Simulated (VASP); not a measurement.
# SiO2 (P4_2/mnm) in VASP: notebook

Runs on SiO2. Level: LDA. Tasks: single point.

Program: VASP 6.6.1. These are calculated values, not measurements. Logs are shortened: lines on timing, memory, paths and dates and some standing lists are left out, and cuts for length are marked.

### 1 The cell of the first run

The structure is tetragonal, space group P4_2/mnm (No. 136). The conventional cell has a = 4.105 Å, b = 4.105 Å, c = 2.727 Å, α = 90.00°, β = 90.00°, γ = 90.00°. Within 2.4 Å of Si (site symmetry mmm) lie 6 O at 1.77 Å. O (site symmetry m2m) has 3 Si at 1.77 Å and 1 O at 2.26 Å within 2.4 Å.

### 2 Single point, LDA (7.66 Å³/atom)

Input file INCAR:

```
PREC = Accurate
ENCUT = 1340
EDIFF = 1E-6
ISMEAR = 0
SIGMA = 0.05
LREAL = F
LASPH = T
NELM = 120
ALGO = Normal
ISIF = 2
LWAVE = F
LCHARG = F
NBANDS = 25
GGA_COMPAT = F
```

Input file KPOINTS:

```
regular mesh
0
Gamma
  6 6 10
```

Input file POSCAR:

```
SiO2
1.0
    4.1050974334      0.0000000000      0.0000000000
    0.0000000000      4.1050974334      0.0000000000
    0.0000000000      0.0000000000      2.7266057153
Si O
2 4
Direct
    0.5000000000      0.5000000000      0.5000000000
    0.0000000000      0.0000000000      0.0000000000
    0.6944252994      0.6944252994      0.0000000000
    0.1944252994      0.8055747006      0.5000000000
    0.3055747006      0.3055747006      0.0000000000
    0.8055747006      0.1944252994      0.5000000000
```

Potentials or basis: VASP PAW LDA potentials, release 64 (Si, O_h).

Run with:

```sh
$ cat potpaw_LDA.64/Si/POTCAR potpaw_LDA.64/O_h/POTCAR > POTCAR
$ mpirun -np 1 vasp_std > vasp.out
```

OUTCAR:

```text
PREC = Accurate
   ENCUT = 1340
   EDIFF = 1E-6
   ISMEAR = 0
   LREAL = F
   LASPH = T
   NELM = 120
   ISIF = 2

 ion  position               nearest neighbor table
   1  0.500  0.500  0.500-   3 1.77   5 1.77   3 1.77   5 1.77   4 1.77   6 1.77
   2  0.000  0.000  0.000-   4 1.77   6 1.77   4 1.77   6 1.77   5 1.77   3 1.77
   3  0.694  0.694  0.000-   1 1.77   1 1.77   2 1.77
   4  0.194  0.806  0.500-   2 1.77   2 1.77   1 1.77
   5  0.306  0.306  0.000-   1 1.77   1 1.77   2 1.77
   6  0.806  0.194  0.500-   2 1.77   2 1.77   1 1.77

  LATTYP: Found a simple tetragonal cell.
 ALAT       =     4.1050974334
 C/A-ratio  =     0.6642000000

  Lattice vectors:

 A1 = (   4.1050974334,   0.0000000000,   0.0000000000)
 A2 = (   0.0000000000,   4.1050974334,   0.0000000000)
 A3 = (   0.0000000000,   0.0000000000,   2.7266057153)

Analysis of symmetry for initial positions (statically):
=====================================================================
 Subroutine PRICEL returns:
 Original cell was already a primitive cell.

 Routine SETGRP: Setting up the symmetry group for a
 simple tetragonal supercell.

 Subroutine GETGRP returns: Found 16 space group operations
 (whereof  8 operations were pure point group operations)
 out of a pool of 16 trial point group operations.

The static configuration has the point symmetry D_2h.
 The point group associated with its full space group is D_4h.

Analysis of symmetry for dynamics (positions and initial velocities):
=====================================================================
 Subroutine PRICEL returns:
 Original cell was already a primitive cell.

 Routine SETGRP: Setting up the symmetry group for a
 simple tetragonal supercell.

 Subroutine GETGRP returns: Found 16 space group operations
 (whereof  8 operations were pure point group operations)
 out of a pool of 16 trial point group operations.

The dynamic configuration has the point symmetry D_2h.
 The point group associated with its full space group is D_4h.

 Subroutine INISYM returns: Found 16 space group operations
 (whereof  8 operations are pure point group operations),
 and found     1 'primitive' translations

----------------------------------------------------------------------------------------

                                     Primitive cell

  volume of cell :      45.9483

  direct lattice vectors                    reciprocal lattice vectors
     4.105097433  0.000000000  0.000000000     0.243599577  0.000000000  0.000000000
     0.000000000  4.105097433  0.000000000     0.000000000  0.243599577  0.000000000
     0.000000000  0.000000000  2.726605715     0.000000000  0.000000000  0.366756365

  length of vectors
     4.105097433  4.105097433  2.726605715     0.243599577  0.243599577  0.366756365

  position of ions in fractional coordinates (direct lattice)
     0.500000000  0.500000000  0.500000000
     0.000000000  0.000000000  0.000000000
     0.694425299  0.694425299  0.000000000
     0.194425299  0.805574701  0.500000000
     0.305574701  0.305574701  0.000000000
     0.805574701  0.194425299  0.500000000

  ion indices of the primitive-cell ions
   primitive index   ion index
                 1           1
                 2           2
                 3           3
                 4           4
                 5           5
                 6           6

----------------------------------------------------------------------------------------

 KPOINTS: regular mesh

Automatic generation of k-mesh.
 Grid dimensions read from file:
 generate k-points for:    6    6   10

 Generating k-lattice:

  Cartesian coordinates                     Fractional coordinates (reciprocal lattice)
     0.040599930  0.000000000  0.000000000     0.166666667  0.000000000  0.000000000
     0.000000000  0.040599930  0.000000000     0.000000000  0.166666667  0.000000000
     0.000000000  0.000000000  0.036675636     0.000000000  0.000000000  0.100000000

  Length of vectors
     0.040599930  0.040599930  0.036675636

  Shift w.r.t. Gamma in fractional coordinates (k-lattice)
     0.000000000  0.000000000  0.000000000

 Subroutine IBZKPT returns following result:
 ===========================================

 Found     60 irreducible k-points:

 Following reciprocal coordinates:
            Coordinates               Weight
  0.000000  0.000000  0.000000      1.000000
  0.166667  0.000000  0.000000      4.000000
  0.333333  0.000000  0.000000      4.000000
  0.500000  0.000000  0.000000      2.000000
  0.166667  0.166667  0.000000      4.000000
  0.333333  0.166667  0.000000      8.000000
[... 16 lines left out ...]
  0.333333  0.000000  0.200000      8.000000
  0.500000  0.000000  0.200000      4.000000
 [... further k-points ...]
   k-points           NKPTS =     60   k-points in BZ     NKDIM =     60   number of bands    NBANDS=     25
   number of dos      NEDOS =    301   number of ions     NIONS =      6
   total plane-waves  NPLWV =  90000
   dimension x,y,z NGX =    50 NGY =   50 NGZ =   36
   dimension x,y,z NGXF=   100 NGYF=  100 NGZF=   72
   ions per type =               2   4
   NGX,Y,Z   is equivalent  to a cutoff of  20.25, 20.25, 21.95 a.u.
   NGXF,Y,Z  is equivalent  to a cutoff of  40.50, 40.50, 43.90 a.u.
 SYSTEM =  unknown system
   PREC   = accura    normal or accurate (medium, high low for compatibility)
   ISTART =      0    job   : 0-new  1-cont  2-samecut
   ICHARG =      2    charge: 1-file 2-atom 10-const
   ISPIN  =      1    spin polarized calculation?
   LNONCOLLINEAR =      F non collinear calculations
   LSORBIT =      F    spin-orbit coupling
   LASPH  =      T    aspherical Exc in radial PAW
   ENCUT  = 1340.0 eV  98.49 Ry    9.92 a.u.  12.25 12.25  8.14*2*pi/ulx,y,z
   NELM   =    120;   NELMIN=  2; NELMDL= -5     # of ELM steps
   EDIFF  = 0.1E-05   stopping-criterion for ELM
   LREAL  =      F    real-space projection
[... 7 lines left out ...]
   TEBEG  =    0.0;   TEEND  =   0.0 temperature during run
   PSTRESS=    0.0 pullay stress
   NELECT =      32.0000    total number of electrons
   NUPDOWN=      -1.0000    fix difference up-down
   EMIN   =  10.00;   EMAX   =-10.00  energy-range for DOS
   EFERMI =   0.00;   METHOD = LEGACY
   ISMEAR =     0;   SIGMA  =   0.05  broadening in eV -4-tet -1-fermi 0-gaus
   EFERMI_NEDOS =   21; number of points for ismear=-14 and -15
   IALGO  =     38    algorithm
   IMIX   =      4    mixing-type and parameters
     AMIX     =   0.40;   BMIX     =  1.00
     AMIX_MAG =   1.60;   BMIX_MAG =  1.00
  volume/ion in A,a.u.               =       7.66        51.68
  Fermi-wavevector in a.u.,A,eV,Ry     =   1.451115  2.742209 28.650247  2.105734
  Thomas-Fermi vector in A             =   2.568649
   LORBIT       =      0    0 simple, 1 ext, 2 COOP (PROOUT), +10 PAW based schemes
   GGA     = CA    functional components
   LHFCALC =     F    Hartree Fock is set to
   AEXX    =    0.0000 exact exchange contribution
   IVDW    =     0    specifies the selected vdW correction
   LEPSILON=     F    determine dielectric tensor
   LRPA    =     F    only Hartree local field effects (RPA)
 non-spin polarized calculation
 Gauss-broadening in eV      SIGMA  =   0.05
  energy-cutoff  :     1340.00
  volume of cell :       45.95
 maximum number of plane-waves:      5152
 NGX is ok and might be reduce to    50

 number of electron      32.0000001 magnetization

 Free energy of the ion-electron system (eV)
  ---------------------------------------------------
  ext. energy  EPLUGINS =         0.00000000
  ---------------------------------------------------
  free energy    TOTEN  =       -51.98688812 eV

  energy without entropy =      -51.98688812  energy(sigma->0) =      -51.98688812

 E-fermi :   9.2416     XC(G=0): -12.8225

 val. band max:        8.9913114877   @ k =   0.0000   0.0000   0.0000
 cond. band min:      14.6790736996   @ k =   0.0000   0.0000   0.0000
 fundamental gap:      5.6877622120
 Fermi energy:         9.2415899445

 k-point     1 :       0.0000    0.0000    0.0000
  band No.  band energies     occupation
      1     -13.5109      2.00000
      2      -9.6149      2.00000
      3      -9.6149      2.00000
      4      -9.2766      2.00000
      5      -2.0161      2.00000
      6       2.5021      2.00000
[... 17 lines left out ...]
     24      23.6454      0.00000
     25      24.6924      0.00000

 k-point     2 :       0.1667    0.0000    0.0000
  band No.  band energies     occupation
      1     -13.3551      2.00000
      2     -10.3054      2.00000
      3      -9.5345      2.00000
      4      -8.9296      2.00000
      5      -1.8025      2.00000
      6       1.8303      2.00000
[... 17 lines left out ...]
     24      22.9952      0.00000
     25      24.5266      0.00000

 k-point     3 :       0.3333    0.0000    0.0000
  band No.  band energies     occupation
      1     -12.8989      2.00000
      2     -11.2701      2.00000
      3      -9.3176      2.00000
      4      -8.8511      2.00000
      5      -1.2280      2.00000
      6       0.6680      2.00000
[... 17 lines left out ...]
     24      22.9574      0.00000
     25      23.2094      0.00000

 k-point     4 :       0.5000    0.0000    0.0000
  band No.  band energies     occupation
      1     -12.1792      2.00000
      2     -12.1792      2.00000
      3      -9.0423      2.00000
      4      -9.0423      2.00000
      5      -0.3859      2.00000
      6      -0.3859      2.00000
[... 17 lines left out ...]
     24      21.8409      0.00000
     25      23.8873      0.00000
[... 477 lines left out ...]
 k-point    22 :       0.1667    0.0000    0.2000
  band No.  band energies     occupation
      1     -12.8503      2.00000
      2     -10.0539      2.00000
      3      -9.3176      2.00000
      4      -8.9612      2.00000
      5      -1.6177      2.00000
      6       1.7335      2.00000
[... 17 lines left out ...]
     24      22.7648      0.00000
     25      22.9840      0.00000

 k-point    23 :       0.3333    0.0000    0.2000
  band No.  band energies     occupation
      1     -12.4187      2.00000
      2     -10.9109      2.00000
      3      -9.1606      2.00000
      4      -8.8679      2.00000
      5      -0.9005      2.00000
      6       0.9643      2.00000
[... 17 lines left out ...]
     24      21.4879      0.00000
     25      23.0028      0.00000

 k-point    24 :       0.5000    0.0000    0.2000
  band No.  band energies     occupation
      1     -11.7450      2.00000
      2     -11.7450      2.00000
      3      -8.9753      2.00000
      4      -8.9753      2.00000
      5       0.0012      2.00000
      6       0.0012      2.00000
[... 17 lines left out ...]
     24      21.1093      0.00000
     25      22.9011      0.00000

 [... further k-points ...]

------------------------ aborting loop because EDIFF is reached ----------------------------------------

  FORCE on cell =-STRESS in cart. coord.  units (eV):
  Direction    XX          YY          ZZ          XY          YZ          ZX
  --------------------------------------------------------------------------------------
  -------------------------------------------------------------------------------------
  Total        1.3500142      1.3500142     -3.3587924     -0.0000000      0.0000000      0.0000000
  in kB       47.0738421     47.0738421   -117.1182210     -0.0000000      0.0000000      0.0000000
  external PRESSURE =      -7.6568456 kB  Pullay stress =       0.0000000 kB

 VOLUME and BASIS-vectors are now :
 -----------------------------------------------------------------------------
  energy-cutoff  :     1340.00
  volume of cell :       45.95
      direct lattice vectors                 reciprocal lattice vectors
     4.105097433  0.000000000  0.000000000     0.243599577  0.000000000  0.000000000
     0.000000000  4.105097433  0.000000000     0.000000000  0.243599577  0.000000000
     0.000000000  0.000000000  2.726605715     0.000000000  0.000000000  0.366756365

 POSITION                                       TOTAL-FORCE (eV/Angst)
 -----------------------------------------------------------------------------------
      2.05255      2.05255      1.36330        -0.000000     -0.000000      0.000000
      0.00000      0.00000      0.00000        -0.000000     -0.000000      0.000000
      2.85068      2.85068      0.00000         0.143201      0.143201      0.000000
      0.79813      3.30696      1.36330         0.143201     -0.143201     -0.000000
      1.25441      1.25441      0.00000        -0.143201     -0.143201     -0.000000
      3.30696      0.79813      1.36330        -0.143201      0.143201      0.000000
 -----------------------------------------------------------------------------------
    total drift:                                0.000000     -0.000000      0.000000

  FREE ENERGIE OF THE ION-ELECTRON SYSTEM (eV)
  ---------------------------------------------------
  free  energy   TOTEN  =       -51.9868881188 eV

  energy  without entropy=      -51.9868881188  energy(sigma->0) =      -51.98688812
```

It took 3.2 min on 1 thread of AMD EPYC 7R43 (Zen 3), shared host; peak memory 0.34 GiB.

Results:

| Quantity | Value |
| --- | --- |
| Free energy | -51.9869 eV |
| Pressure | -0.8 GPa |
| Largest force | 0.203 eV/Å |
| Band gap on the k mesh | 5.69 eV |

Forces in eV/Å, atoms in the order of the input:
```
Si   0.000  0.000  0.000
Si   0.000  0.000  0.000
O    0.143  0.143  0.000
O    0.143 -0.143  0.000
O   -0.143 -0.143  0.000
O   -0.143  0.143  0.000
```

Levels at points of the mesh, in eV from the valence-band top:
| k point | band 13 | band 14 | band 15 | band 16 | band 17 | band 18 | band 19 | band 20 |
| --- | --- | --- | --- | --- | --- | --- | --- | --- |
| (0.00, 0.00, 0.00) | -2.67 | -0.85 | -0.85 | 0.00 | 5.69 | 5.94 | 7.88 | 7.88 |
| (0.50, 0.00, 0.00) | -2.86 | -2.86 | -1.05 | -1.05 | 7.43 | 7.43 | 8.51 | 8.51 |
| (0.50, 0.50, 0.00) | -2.86 | -2.86 | -2.21 | -2.21 | 7.10 | 7.10 | 9.59 | 9.59 |
| (0.00, 0.00, 0.50) | -3.34 | -3.34 | -2.72 | -2.72 | 9.17 | 9.17 | 12.42 | 12.42 |
| (0.50, 0.00, 0.50) | -2.25 | -2.25 | -1.79 | -1.79 | 8.83 | 8.83 | 10.23 | 10.23 |
| (0.50, 0.50, 0.50) | -1.68 | -1.68 | -1.56 | -1.56 | 7.33 | 7.33 | 11.02 | 11.02 |

Caveat: the stress differs along the axes, from -12 to 5 GPa.

### 3 Single point, LDA (7.66 Å³/atom)

Input file INCAR:

```
SYSTEM = SiO2
PREC = Accurate
ENCUT = 1340
EDIFF = 1E-6
ISMEAR = 0
SIGMA = 0.05
LREAL = .False.
LASPH = .True.
NELM = 120
ALGO = Normal
ISIF = 2
LWAVE = .False.
LCHARG = .True.
GGA = CA
LELF = .True.
LVHAR = .True.
NBANDS = 25
GGA_COMPAT = .False.
```

Input file KPOINTS:

```
Automatic mesh
0
Gamma
  6 6 10
  0 0 0
```

Changes to POSCAR since step 2:

```diff
@@ -2,5 +2,5 @@
 1.0
-    4.1050974334      0.0000000000      0.0000000000
-    0.0000000000      4.1050974334      0.0000000000
-    0.0000000000      0.0000000000      2.7266057153
+    4.2572501676      0.0000000000      0.0000000000
+    0.0000000000      4.2572501676      0.0000000000
+    0.0000000000      0.0000000000      2.5351924748
 Si O
```

Potentials or basis: VASP PAW LDA potentials, release 64 (Si, O_h).

Run with:

```sh
$ cat potpaw_LDA.64/Si/POTCAR potpaw_LDA.64/O_h/POTCAR > POTCAR
$ mpirun -np 1 vasp_std > vasp.out
```

It took 11 min on 1 thread of AMD EPYC, shared host; peak memory 0.32 GiB.

The run converged. Its results:

- Free energy: -51.7768 eV
- Pressure: 5.0 GPa
- Largest force: 0.398 eV/Å
- Band gap on the k mesh: 6.00 eV

Forces on the atoms (eV/Å):
```
Si   0.000  0.000  0.000
Si   0.000  0.000  0.000
O   -0.281 -0.281  0.000
O   -0.281  0.281  0.000
O    0.281  0.281  0.000
O    0.281 -0.281  0.000
```

Stress tensor (GPa, compression positive):
```
-7.95  0.00  0.00
 0.00 -7.95  0.00
 0.00  0.00 31.05
```

Levels at points of the mesh, in eV from the valence-band top:
| k point | band 14 | band 15 | band 16 | band 17 | band 18 | band 19 |
| --- | --- | --- | --- | --- | --- | --- |
| (0.00, 0.00, 0.00) | -0.96 | -0.96 | 0.00 | 6.00 | 7.73 | 9.41 |
| (0.50, 0.00, 0.00) | -2.33 | -1.15 | -1.15 | 8.36 | 8.36 | 9.88 |
| (0.50, 0.50, 0.00) | -2.57 | -2.55 | -2.55 | 8.10 | 8.10 | 10.76 |
| (0.00, 0.00, 0.50) | -2.95 | -2.73 | -2.73 | 8.96 | 8.96 | 12.14 |
| (0.50, 0.00, 0.50) | -2.42 | -1.78 | -1.78 | 8.59 | 8.59 | 9.29 |
| (0.50, 0.50, 0.50) | -1.92 | -1.57 | -1.57 | 6.97 | 6.97 | 10.68 |

Caveat: the stress differs along the axes, from -8 to 31 GPa. A k mesh can miss the band edges.

[end of part 1 of 2]
